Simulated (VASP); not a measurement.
# Na (I4/mmm) in VASP: single point with r2SCAN

Aim: the single point of Na with r2SCAN.

All numbers are computed with VASP 6.6.1; they aren't measurements. Logs are shortened: lines on timing, memory, paths and dates and some standing lists are left out, and cuts for length are marked.

### Step 1. The cell of the first run

It takes space group I4/mmm (No. 139, tetragonal). Conventional cell: a = 4.073 Å, b = 4.073 Å, c = 3.810 Å, α = 90.00°, β = 90.00°, γ = 90.00°. Within 4.5 Å of Na (site symmetry 4/mmm) lie 14 Na at 3.45 to 4.07 Å.

### Step 2. Single point, r2SCAN

Input file POSCAR:

```
Na
1.0
   -2.0367080221      2.0367080221      1.9050511708
    2.0367080221     -2.0367080221      1.9050511708
    2.0367080221      2.0367080221     -1.9050511708
Na
1
Direct
    0.0000000000      0.0000000000      0.0000000000
```

Input file INCAR.step1:

```
PREC = Accurate ; ENCUT = 550
ISMEAR = 0 ; SIGMA = 0.1
LREAL = False ; LASPH = True
NELM = 120 ; NBANDS = 10
GGA = PE ; ALGO = Normal
EDIFF = 1E-5 ; LWAVE = True
LCHARG = False ; GGA_COMPAT = False
```

Input file INCAR.step2:

```
PREC = Accurate ; ENCUT = 550
EDIFF = 1E-6 ; ISMEAR = 0
SIGMA = 0.1 ; LREAL = False
LASPH = True ; NELM = 120
ALGO = Normal ; ISIF = 2
LWAVE = False ; LCHARG = False
METAGGA = R2SCAN ; LMIXTAU = True
NBANDS = 10 ; ISTART = 1
GGA_COMPAT = False
```

Input file KPOINTS:

```
Automatic mesh
0
Gamma
  6 6 6
```

Potentials or basis: VASP PAW PBE potentials, release 64 (Na_pv).

On the command line:

```bash
$ cat potpaw_PBE.64/Na_pv/POTCAR > POTCAR
$ cp INCAR.step1 INCAR
$ mpirun -np 1 vasp_std > vasp.out
$ cp INCAR.step2 INCAR
$ mpirun -np 1 vasp_std > vasp.out
```

OUTCAR:

```text
PREC = Accurate
   ENCUT = 550
   EDIFF = 1E-6
   ISMEAR = 0
   LREAL = False
   LASPH = True
   NELM = 120
   ISIF = 2
   METAGGA = R2SCAN
   ISTART = 1

 ion  position               nearest neighbor table
   1  0.000  0.000  0.000-

  LATTYP: Found a body centered tetragonal cell.
 ALAT       =     4.0734160442
 C/A-ratio  =     0.9353580141

  Lattice vectors:

 A1 = (  -2.0367080221,   2.0367080221,   1.9050511708)
 A2 = (   2.0367080221,  -2.0367080221,   1.9050511708)
 A3 = (   2.0367080221,   2.0367080221,  -1.9050511708)

Analysis of symmetry for initial positions (statically):
=====================================================================
 Subroutine PRICEL returns:
 Original cell was already a primitive cell.

 Routine SETGRP: Setting up the symmetry group for a
 body centered tetragonal supercell.

 Subroutine GETGRP returns: Found 16 space group operations
 (whereof 16 operations were pure point group operations)
 out of a pool of 16 trial point group operations.

The static configuration has the point symmetry D_4h.

Analysis of symmetry for dynamics (positions and initial velocities):
=====================================================================
 Subroutine PRICEL returns:
 Original cell was already a primitive cell.

 Routine SETGRP: Setting up the symmetry group for a
 body centered tetragonal supercell.

 Subroutine GETGRP returns: Found 16 space group operations
 (whereof 16 operations were pure point group operations)
 out of a pool of 16 trial point group operations.

The dynamic configuration has the point symmetry D_4h.

 Subroutine INISYM returns: Found 16 space group operations
 (whereof 16 operations are pure point group operations),
 and found     1 'primitive' translations

----------------------------------------------------------------------------------------

                                     Primitive cell

  volume of cell :      31.6100

  direct lattice vectors                    reciprocal lattice vectors
    -2.036708022  2.036708022  1.905051171     0.000000000  0.245494197  0.262460142
     2.036708022 -2.036708022  1.905051171     0.245494197  0.000000000  0.262460142
     2.036708022  2.036708022 -1.905051171     0.245494197  0.245494197  0.000000000

  length of vectors
     3.453343177  3.453343177  3.453343177     0.359378250  0.359378250  0.347181223

  position of ions in fractional coordinates (direct lattice)
     0.000000000  0.000000000  0.000000000

  ion indices of the primitive-cell ions
   primitive index   ion index
                 1           1

----------------------------------------------------------------------------------------

 KPOINTS: Automatic mesh

Automatic generation of k-mesh.
 Grid dimensions read from file:
 generate k-points for:    6    6    6

 Generating k-lattice:

  Cartesian coordinates                     Fractional coordinates (reciprocal lattice)
     0.000000000  0.040915699  0.043743357     0.166666667 -0.000000000  0.000000000
     0.040915699  0.000000000  0.043743357    -0.000000000  0.166666667  0.000000000
     0.040915699  0.040915699  0.000000000     0.000000000  0.000000000  0.166666667

  Length of vectors
     0.059896375  0.059896375  0.057863537

  Shift w.r.t. Gamma in fractional coordinates (k-lattice)
     0.000000000  0.000000000  0.000000000

 Subroutine IBZKPT returns following result:
 ===========================================

 Found     30 irreducible k-points:

 Following reciprocal coordinates:
            Coordinates               Weight
  0.000000  0.000000  0.000000      1.000000
  0.166667 -0.000000  0.000000      8.000000
  0.333333 -0.000000  0.000000      8.000000
  0.500000  0.000000  0.000000      4.000000
  0.166667  0.166667  0.000000      8.000000
  0.333333  0.166667  0.000000     16.000000
[... 16 lines left out ...]
 -0.333333 -0.333333  0.166667      8.000000
 -0.166667 -0.333333  0.166667      8.000000
 [... further k-points ...]
   k-points           NKPTS =     30   k-points in BZ     NKDIM =     30   number of bands    NBANDS=     10
   number of dos      NEDOS =    301   number of ions     NIONS =      1
   total plane-waves  NPLWV =  21952
   dimension x,y,z NGX =    28 NGY =   28 NGZ =   28
   dimension x,y,z NGXF=    56 NGYF=   56 NGZF=   56
   ions per type =               1
   NGX,Y,Z   is equivalent  to a cutoff of  13.48, 13.48, 13.48 a.u.
   NGXF,Y,Z  is equivalent  to a cutoff of  26.96, 26.96, 26.96 a.u.
 SYSTEM =  unknown system
   PREC   = accura    normal or accurate (medium, high low for compatibility)
   ISTART =      1    job   : 0-new  1-cont  2-samecut
   ICHARG =      0    charge: 1-file 2-atom 10-const
   ISPIN  =      1    spin polarized calculation?
   LNONCOLLINEAR =      F non collinear calculations
   LSORBIT =      F    spin-orbit coupling
   LASPH  =      T    aspherical Exc in radial PAW
   ENCUT  =  550.0 eV  40.42 Ry    6.36 a.u.   6.60  6.60  6.60*2*pi/ulx,y,z
   NELM   =    120;   NELMIN=  2; NELMDL=  0     # of ELM steps
   EDIFF  = 0.1E-05   stopping-criterion for ELM
   LREAL  =      F    real-space projection
   EDIFFG = 0.1E-04   stopping-criterion for IOM
   NSW    =      0    number of steps for IOM
   IBRION =     -1    ionic relax: 0-MD 1-quasi-New 2-CG
   NFREE  =      0    steps in history (QN), initial steepest desc. (CG)
   ISIF   =      2    stress and relaxation
   ISYM   =      2    0-nonsym 1-usesym 2-fastsym
   POTIM  = 0.5000    time-step for ionic-motion
   TEBEG  =    0.0;   TEEND  =   0.0 temperature during run
   PSTRESS=    0.0 pullay stress
   NELECT =       7.0000    total number of electrons
   NUPDOWN=      -1.0000    fix difference up-down
   EMIN   =  10.00;   EMAX   =-10.00  energy-range for DOS
   EFERMI =   0.00;   METHOD = LEGACY
   ISMEAR =     0;   SIGMA  =   0.10  broadening in eV -4-tet -1-fermi 0-gaus
   EFERMI_NEDOS =   21; number of points for ismear=-14 and -15
   IALGO  =     38    algorithm
   IMIX   =      4    mixing-type and parameters
     AMIX     =   0.40;   BMIX     =  1.00
     AMIX_MAG =   1.60;   BMIX_MAG =  1.00
  volume/ion in A,a.u.               =      31.61       213.31
  Fermi-wavevector in a.u.,A,eV,Ry     =   0.990451  1.871680 13.347210  0.980992
  Thomas-Fermi vector in A             =   2.122122
   LORBIT       =      0    0 simple, 1 ext, 2 COOP (PROOUT), +10 PAW based schemes
   METAGGA = R2SCAN    functional components
   LHFCALC =     F    Hartree Fock is set to
   AEXX    =    0.0000 exact exchange contribution
   IVDW    =     0    specifies the selected vdW correction
   LEPSILON=     F    determine dielectric tensor
   LRPA    =     F    only Hartree local field effects (RPA)
 non-spin polarized calculation
 Gauss-broadening in eV      SIGMA  =   0.10
  energy-cutoff  :      550.00
  volume of cell :       31.61
 maximum number of plane-waves:       937
 NGX is ok and might be reduce to    28
   NGX = 13   NGY = 13   NGZ = 13

 number of electron       6.9999996 magnetization

 Free energy of the ion-electron system (eV)
  ---------------------------------------------------
  ext. energy  EPLUGINS =         0.00000000
  ---------------------------------------------------
  free energy    TOTEN  =        -3.49557431 eV

  energy without entropy =       -3.48973371  energy(sigma->0) =       -3.49265401

 E-fermi :   0.8586     XC(G=0):  -7.3891

 val. band max:        0.7638107053   @ k =   0.5000   0.3333   0.0000
 cond. band min:       0.8765448998   @ k =   0.5000   0.1667   0.0000
 fundamental gap:      0.1127341944
 Fermi energy:         0.8585798870

 k-point     1 :       0.0000    0.0000    0.0000
  band No.  band energies     occupation
      1     -25.0519      2.00000
      2     -25.0493      2.00000
      3     -25.0493      2.00000
      4      -3.0006      2.00000
      5      13.5610      0.00000
      6      14.7916      0.00000
      7      14.7916      0.00000
      8      15.0716      0.00000
      9      15.8740      0.00000
     10      15.8740      0.00000

 k-point     2 :       0.1667   -0.0000    0.0000
  band No.  band energies     occupation
      1     -25.0667      2.00000
      2     -25.0546      2.00000
      3     -25.0509      2.00000
      4      -2.4072      2.00000
      5      10.5187      0.00000
      6      11.9665      0.00000
      7      13.3330      0.00000
      8      13.4006      0.00000
      9      15.0060      0.00000
     10      17.3596      0.00000

 k-point     3 :       0.3333   -0.0000    0.0000
  band No.  band energies     occupation
      1     -25.0980      2.00000
      2     -25.0651      2.00000
      3     -25.0519      2.00000
      4      -0.6734      2.00000
      5       5.9281      0.00000
      6      10.4040      0.00000
      7      12.0155      0.00000
      8      12.1607      0.00000
      9      13.8544      0.00000
     10      18.4656      0.00000

 k-point     4 :       0.5000    0.0000    0.0000
  band No.  band energies     occupation
      1     -25.1135      2.00000
      2     -25.0703      2.00000
      3     -25.0524      2.00000
      4       1.7357      0.00000
      5       2.5685      0.00000
      6       9.8601      0.00000
      7      11.5606      0.00000
      8      11.7650      0.00000
      9      13.3085      0.00000
     10      19.7537      0.00000
[... 222 lines left out ...]
 k-point    22 :      -0.1667    0.5000    0.1667
  band No.  band energies     occupation
      1     -25.1082      2.00000
      2     -25.0766      2.00000
      3     -25.0627      2.00000
      4       2.2010      0.00000
      5       3.1587      0.00000
      6       8.1769      0.00000
      7       9.3865      0.00000
      8      14.4896      0.00000
      9      14.6394      0.00000
     10      16.2407      0.00000

 k-point    23 :      -0.3333   -0.3333    0.1667
  band No.  band energies     occupation
      1     -25.1012      2.00000
      2     -25.0859      2.00000
      3     -25.0669      2.00000
      4       2.2808      0.00000
      5       4.4947      0.00000
      6       5.8460      0.00000
      7      10.5512      0.00000
      8      12.2600      0.00000
      9      14.7359      0.00000
     10      16.9636      0.00000

 k-point    24 :      -0.1667   -0.3333    0.1667
  band No.  band energies     occupation
      1     -25.0971      2.00000
      2     -25.0708      2.00000
      3     -25.0635      2.00000
      4       0.0379      2.00000
      5       6.1201      0.00000
      6       8.8013      0.00000
      7       9.8777      0.00000
      8      13.0659      0.00000
      9      14.6139      0.00000
     10      16.7152      0.00000

 [... further k-points ...]

------------------------ aborting loop because EDIFF is reached ----------------------------------------

  FORCE on cell =-STRESS in cart. coord.  units (eV):
  Direction    XX          YY          ZZ          XY          YZ          ZX
  --------------------------------------------------------------------------------------
  -------------------------------------------------------------------------------------
  Total        0.4334102      0.4334102      0.2692590      0.0000000      0.0000000     -0.0000000
  in kB       21.9677462     21.9677462     13.6476129      0.0000000      0.0000000     -0.0000000
  external PRESSURE =      19.1943685 kB  Pullay stress =       0.0000000 kB

 VOLUME and BASIS-vectors are now :
 -----------------------------------------------------------------------------
  energy-cutoff  :      550.00
  volume of cell :       31.61
      direct lattice vectors                 reciprocal lattice vectors
    -2.036708022  2.036708022  1.905051171     0.000000000  0.245494197  0.262460142
     2.036708022 -2.036708022  1.905051171     0.245494197  0.000000000  0.262460142
     2.036708022  2.036708022 -1.905051171     0.245494197  0.245494197  0.000000000

 POSITION                                       TOTAL-FORCE (eV/Angst)
 -----------------------------------------------------------------------------------
      0.00000      0.00000      0.00000        -0.000000      0.000000      0.000000
 -----------------------------------------------------------------------------------
    total drift:                                0.000000     -0.000000      0.000000

  FREE ENERGIE OF THE ION-ELECTRON SYSTEM (eV)
  ---------------------------------------------------
  free  energy   TOTEN  =        -3.4955743111 eV

  energy  without entropy=       -3.4897337061  energy(sigma->0) =       -3.49265401
```

Run time: 30 s. Hardware: 1 thread of AMD EPYC 7R13 (Zen 3), shared host; peak memory 0.12 GiB.

Results:

| Quantity | Value |
| --- | --- |
| Free energy | -3.4956 eV |
| Pressure | 1.9 GPa |
| Band gap on the k mesh | zero (an odd number of electrons rules out a gap without spin polarisation) |

Caveat: the k points lie up to 0.38 Å⁻¹ apart, too coarse for converged energies and pressures of a metal; the PAW data sets were made with another functional, which shifts forces and pressure a little.

The gap in the log of VASP goes by the Fermi energy; the results here count the filled bands.